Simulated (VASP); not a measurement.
# Te2W in VASP: single point with PBEsol

Aim: the single point of Te2W with PBEsol.

Everything below comes from runs of VASP 6.6.1. Logs are shortened: lines on timing, memory, paths and dates and some standing lists are left out, and cuts for length are marked.

## Step 1: The cell of the first run

The cell holds a slab with vacuum, 3 atoms: a = 3.525 Å, b = 3.525 Å, c = 24.720 Å, α = 90.00°, β = 90.00°, γ = 120.00°.

## Step 2: Single point, PBEsol

The input, INCAR:

```
SYSTEM = Te2W
  ALGO = Normal
  DIPOL = 0.5 0.5 0.380
  EDIFF = 1E-6
  ENCUT = 400
  GGA = PS
  GGA_COMPAT = .FALSE.
  IDIPOL = 3
  ISIF = 2
  ISMEAR = 0
  LASPH = .TRUE.
  LCHARG = .TRUE.
  LDIPOL = .TRUE.
  LELF = .TRUE.
  LREAL = .FALSE.
  LVACPOTAV = .TRUE.
  LVHAR = .TRUE.
  LWAVE = .FALSE.
  NBANDS = 20
  NELM = 120
  NELMDL = -8
  PREC = Accurate
  SIGMA = 0.04
```

The input, KPOINTS:

```
k-points
0
G
  12 12 1
  0 0 0
```

The input, POSCAR:

```
Te2W
1.0
    3.5248774977      0.0000000000      0.0000000000
   -1.7624387488      3.0526334582      0.0000000000
    0.0000000000      0.0000000000     24.7200000000
Te W
2 1
Direct
    0.6666666667      0.3333333333      0.3069340952
    0.6666666667      0.3333333333      0.4522832528
    0.3333333333      0.6666666667      0.3795529864
```

Potentials or basis: VASP PAW PBE potentials, release 64 (Te, W_sv).

The run is started by

```bash
> cat potpaw_PBE.64/Te/POTCAR potpaw_PBE.64/W_sv/POTCAR > POTCAR
> mpirun -np 1 vasp_std > vasp.out
```

OUTCAR:

```text
SYSTEM = Te2W
   EDIFF = 1E-6
   ENCUT = 400
   GGA = PS
   ISIF = 2
   ISMEAR = 0
   LASPH = .TRUE.
   LREAL = .FALSE.
   NELM = 120
   NELMDL = -8
   PREC = Accurate

 ion  position               nearest neighbor table
   1  0.667  0.333  0.307-   3 2.71   3 2.71   3 2.71   2 3.59
   2  0.667  0.333  0.452-   3 2.72   3 2.72   3 2.72   1 3.59
   3  0.333  0.667  0.380-   1 2.71   1 2.71   1 2.71   2 2.72   2 2.72   2 2.72

  LATTYP: Found a hexagonal cell.
 ALAT       =     3.5248774977
 C/A-ratio  =     7.0130096765

  Lattice vectors:

 A1 = (   3.5248774977,   0.0000000000,   0.0000000000)
 A2 = (  -1.7624387488,   3.0526334582,   0.0000000000)
 A3 = (   0.0000000000,   0.0000000000,  24.7200000000)

Analysis of symmetry for initial positions (statically):
=====================================================================
 Subroutine PRICEL returns:
 Original cell was already a primitive cell.

 Routine SETGRP: Setting up the symmetry group for a
 hexagonal supercell.

 Subroutine GETGRP returns: Found  6 space group operations
 (whereof  6 operations were pure point group operations)
 out of a pool of 24 trial point group operations.

The static configuration has the point symmetry C_3v.

Analysis of symmetry for dynamics (positions and initial velocities):
=====================================================================
 Subroutine PRICEL returns:
 Original cell was already a primitive cell.

 Routine SETGRP: Setting up the symmetry group for a
 hexagonal supercell.

 Subroutine GETGRP returns: Found  6 space group operations
 (whereof  6 operations were pure point group operations)
 out of a pool of 24 trial point group operations.

The dynamic configuration has the point symmetry C_3v.

 Subroutine INISYM returns: Found  6 space group operations
 (whereof  6 operations are pure point group operations),
 and found     1 'primitive' translations

----------------------------------------------------------------------------------------

                                     Primitive cell

  volume of cell :     265.9911

  direct lattice vectors                    reciprocal lattice vectors
     3.524877498  0.000000000  0.000000000     0.283697802  0.163793003  0.000000000
    -1.762438749  3.052633458  0.000000000     0.000000000  0.327586005  0.000000000
     0.000000000  0.000000000 24.720000000     0.000000000  0.000000000  0.040453074

  length of vectors
     3.524877498  3.524877498 24.720000000     0.327586005  0.327586005  0.040453074

  position of ions in fractional coordinates (direct lattice)
     0.666666667  0.333333333  0.306934095
     0.666666667  0.333333333  0.452283253
     0.333333333  0.666666667  0.379552986

  ion indices of the primitive-cell ions
   primitive index   ion index
                 1           1
                 2           2
                 3           3

----------------------------------------------------------------------------------------

 KPOINTS: k-points

Automatic generation of k-mesh.
 Grid dimensions read from file:
 generate k-points for:   12   12    1

 Generating k-lattice:

  Cartesian coordinates                     Fractional coordinates (reciprocal lattice)
     0.023641484  0.013649417  0.000000000     0.083333333  0.000000000  0.000000000
     0.000000000  0.027298834  0.000000000     0.000000000  0.083333333  0.000000000
     0.000000000  0.000000000  0.040453074     0.000000000  0.000000000  1.000000000

  Length of vectors
     0.027298834  0.027298834  0.040453074

  Shift w.r.t. Gamma in fractional coordinates (k-lattice)
     0.000000000  0.000000000  0.000000000

 Subroutine IBZKPT returns following result:
 ===========================================

 Found     19 irreducible k-points:

 Following reciprocal coordinates:
            Coordinates               Weight
  0.000000  0.000000  0.000000      1.000000
  0.083333  0.000000  0.000000      6.000000
  0.166667  0.000000  0.000000      6.000000
  0.250000  0.000000  0.000000      6.000000
  0.333333  0.000000  0.000000      6.000000
  0.416667  0.000000  0.000000      6.000000
[... 11 lines left out ...]
  0.333333  0.250000  0.000000     12.000000
  0.333333  0.333333  0.000000      2.000000
   k-points           NKPTS =     19   k-points in BZ     NKDIM =     19   number of bands    NBANDS=     20
   number of dos      NEDOS =    301   number of ions     NIONS =      3
   total plane-waves  NPLWV =  93312
   dimension x,y,z NGX =    24 NGY =   24 NGZ =  162
   dimension x,y,z NGXF=    48 NGYF=   48 NGZF=  324
   ions per type =               2   1
   NGX,Y,Z   is equivalent  to a cutoff of  11.32, 11.32, 10.89 a.u.
   NGXF,Y,Z  is equivalent  to a cutoff of  22.64, 22.64, 21.79 a.u.
 SYSTEM =  Te2W
   PREC   = accura    normal or accurate (medium, high low for compatibility)
   ISTART =      0    job   : 0-new  1-cont  2-samecut
   ICHARG =      2    charge: 1-file 2-atom 10-const
   ISPIN  =      1    spin polarized calculation?
   LNONCOLLINEAR =      F non collinear calculations
   LSORBIT =      F    spin-orbit coupling
   LASPH  =      T    aspherical Exc in radial PAW
   ENCUT  =  400.0 eV  29.40 Ry    5.42 a.u.   5.75  5.75 40.31*2*pi/ulx,y,z
   NELM   =    120;   NELMIN=  2; NELMDL= -8     # of ELM steps
   EDIFF  = 0.1E-05   stopping-criterion for ELM
   LREAL  =      F    real-space projection
   EDIFFG = 0.1E-04   stopping-criterion for IOM
   NSW    =      0    number of steps for IOM
   IBRION =     -1    ionic relax: 0-MD 1-quasi-New 2-CG
   NFREE  =      0    steps in history (QN), initial steepest desc. (CG)
   ISIF   =      2    stress and relaxation
   ISYM   =      2    0-nonsym 1-usesym 2-fastsym
   POTIM  = 0.5000    time-step for ionic-motion
   TEBEG  =    0.0;   TEEND  =   0.0 temperature during run
   PSTRESS=    0.0 pullay stress
   NELECT =      26.0000    total number of electrons
   NUPDOWN=      -1.0000    fix difference up-down
   EMIN   =  10.00;   EMAX   =-10.00  energy-range for DOS
   EFERMI =   0.00;   METHOD = LEGACY
   ISMEAR =     0;   SIGMA  =   0.04  broadening in eV -4-tet -1-fermi 0-gaus
   EFERMI_NEDOS =   21; number of points for ismear=-14 and -15
   IALGO  =     38    algorithm
   IMIX   =      4    mixing-type and parameters
     AMIX     =   0.40;   BMIX     =  1.00
     AMIX_MAG =   1.60;   BMIX_MAG =  1.00
  volume/ion in A,a.u.               =      88.66       598.33
  Fermi-wavevector in a.u.,A,eV,Ry     =   0.754125  1.425090  7.737703  0.568705
  Thomas-Fermi vector in A             =   1.851722
   LORBIT       =      0    0 simple, 1 ext, 2 COOP (PROOUT), +10 PAW based schemes
   GGA     = PS    functional components
   LHFCALC =     F    Hartree Fock is set to
   AEXX    =    0.0000 exact exchange contribution
   IVDW    =     0    specifies the selected vdW correction
   LEPSILON=     F    determine dielectric tensor
   LRPA    =     F    only Hartree local field effects (RPA)
 non-spin polarized calculation
 Gauss-broadening in eV      SIGMA  =   0.04
  energy-cutoff  :      400.00
  volume of cell :      265.99
 maximum number of plane-waves:      4856
 NGX is ok and might be reduce to    24
   NGX = 11   NGY = 11   NGZ = 81

 dipolmoment           0.000000      0.000000      0.000000 electrons x Angstroem

 number of electron      26.0000002 magnetization

 dipolmoment           0.000000      0.000000     -0.000209 electrons x Angstroem

 Free energy of the ion-electron system (eV)
  ---------------------------------------------------
  ext. energy  EPLUGINS =         0.00000000
  ---------------------------------------------------
  free energy    TOTEN  =       -21.03090843 eV

  energy without entropy =      -21.03090843  energy(sigma->0) =      -21.03090843

 E-fermi :  -0.9708     XC(G=0):  -3.4344

 val. band max:       -1.2519654590   @ k =   0.3333   0.3333   0.0000
 cond. band min:      -0.1538676581   @ k =   0.3333   0.3333   0.0000
 fundamental gap:      1.0980978009
 Fermi energy:        -0.9708369222

 k-point     1 :       0.0000    0.0000    0.0000
  band No.  band energies     occupation
      1     -75.0996      2.00000
      2     -39.3268      2.00000
      3     -39.2739      2.00000
      4     -39.2739      2.00000
      5     -14.3991      2.00000
      6     -13.1604      2.00000
[... 12 lines left out ...]
     19       3.2035      0.00000
     20       3.6729      0.00000

 k-point     2 :       0.0833    0.0000    0.0000
  band No.  band energies     occupation
      1     -75.0994      2.00000
      2     -39.3253      2.00000
      3     -39.2813      2.00000
      4     -39.2756      2.00000
      5     -14.2951      2.00000
      6     -13.0939      2.00000
[... 12 lines left out ...]
     19       3.3237      0.00000
     20       3.8180      0.00000

 k-point     3 :       0.1667    0.0000    0.0000
  band No.  band energies     occupation
      1     -75.0987      2.00000
      2     -39.3211      2.00000
      3     -39.3014      2.00000
      4     -39.2804      2.00000
      5     -13.9925      2.00000
      6     -12.9011      2.00000
[... 12 lines left out ...]
     19       3.6677      0.00000
     20       4.1520      0.00000

 k-point     4 :       0.2500    0.0000    0.0000
  band No.  band energies     occupation
      1     -75.0978      2.00000
      2     -39.3286      2.00000
      3     -39.3155      2.00000
      4     -39.2869      2.00000
      5     -13.5229      2.00000
      6     -12.6051      2.00000
[... 314 lines left out ...]
 k-point    18 :       0.3333    0.2500    0.0000
  band No.  band energies     occupation
      1     -75.0956      2.00000
      2     -39.3643      2.00000
      3     -39.3309      2.00000
      4     -39.3020      2.00000
      5     -11.9590      2.00000
      6     -11.6601      2.00000
[... 12 lines left out ...]
     19       4.3896      0.00000
     20       5.7958      0.00000

 k-point    19 :       0.3333    0.3333    0.0000
  band No.  band energies     occupation
      1     -75.0955      2.00000
      2     -39.3564      2.00000
      3     -39.3433      2.00000
      4     -39.3013      2.00000
      5     -11.8465      2.00000
      6     -11.5912      2.00000
[... 12 lines left out ...]
     19       3.7383      0.00000
     20       5.8933      0.00000

------------------------ aborting loop because EDIFF is reached ----------------------------------------

  FORCE on cell =-STRESS in cart. coord.  units (eV):
  Direction    XX          YY          ZZ          XY          YZ          ZX
  --------------------------------------------------------------------------------------
  -------------------------------------------------------------------------------------
  Total       -0.5103888     -0.5103888      0.2428454     -0.0000000     -0.0000000     -0.0000000
  in kB       -3.0742882     -3.0742882      1.4627608     -0.0000000     -0.0000000     -0.0000000
  external PRESSURE =      -1.5619385 kB  Pullay stress =       0.0000000 kB

 VOLUME and BASIS-vectors are now :
 -----------------------------------------------------------------------------
  energy-cutoff  :      400.00
  volume of cell :      265.99
      direct lattice vectors                 reciprocal lattice vectors
     3.524877498  0.000000000  0.000000000     0.283697802  0.163793003  0.000000000
    -1.762438749  3.052633458  0.000000000     0.000000000  0.327586005  0.000000000
     0.000000000  0.000000000 24.720000000     0.000000000  0.000000000  0.040453074

 POSITION                                       TOTAL-FORCE (eV/Angst)
 -----------------------------------------------------------------------------------
      1.76244      1.01754      7.58741         0.000000     -0.000000     -0.089017
      1.76244      1.01754     11.18044        -0.000000      0.000000      0.055805
     -0.00000      2.03509      9.38255        -0.000000      0.000000      0.033212
 -----------------------------------------------------------------------------------
    total drift:                                0.000000     -0.000000      0.000081

  FREE ENERGIE OF THE ION-ELECTRON SYSTEM (eV)
  ---------------------------------------------------
  free  energy   TOTEN  =       -21.0309084286 eV

  energy  without entropy=      -21.0309084286  energy(sigma->0) =      -21.03090843

 vacuum level on the upper side and lower side of the slab         3.541         3.545
```

Wall time 4.7 min (1 thread of Intel Xeon (Emerald Rapids), shared host); peak memory 0.3 GiB.

What came out:

```yaml
Free_energy: -21.0309 eV
Largest_force: 0.089 eV/Å
Band_gap_on_the_k_mesh: 1.10 eV
```

Forces in eV/Å, atoms in the order of the input:
```
Te   0.000  0.000 -0.089
Te   0.000  0.000  0.056
W    0.000  0.000  0.033
```

Levels at points of the mesh, in eV from the valence-band top:
```
           k point  band 11  band 12  band 13  band 14  band 15  band 16
(0.00, 0.00, 0.00)    -0.91    -0.91    -0.52     3.19     3.19     3.50
(0.50, 0.00, 0.00)    -1.78    -0.99    -0.49     1.79     2.11     2.95
```

Caveat: the PAW data sets were made with another functional, which shifts forces and pressure a little; spin-orbit coupling is left out, which moves the levels of the heavy elements.
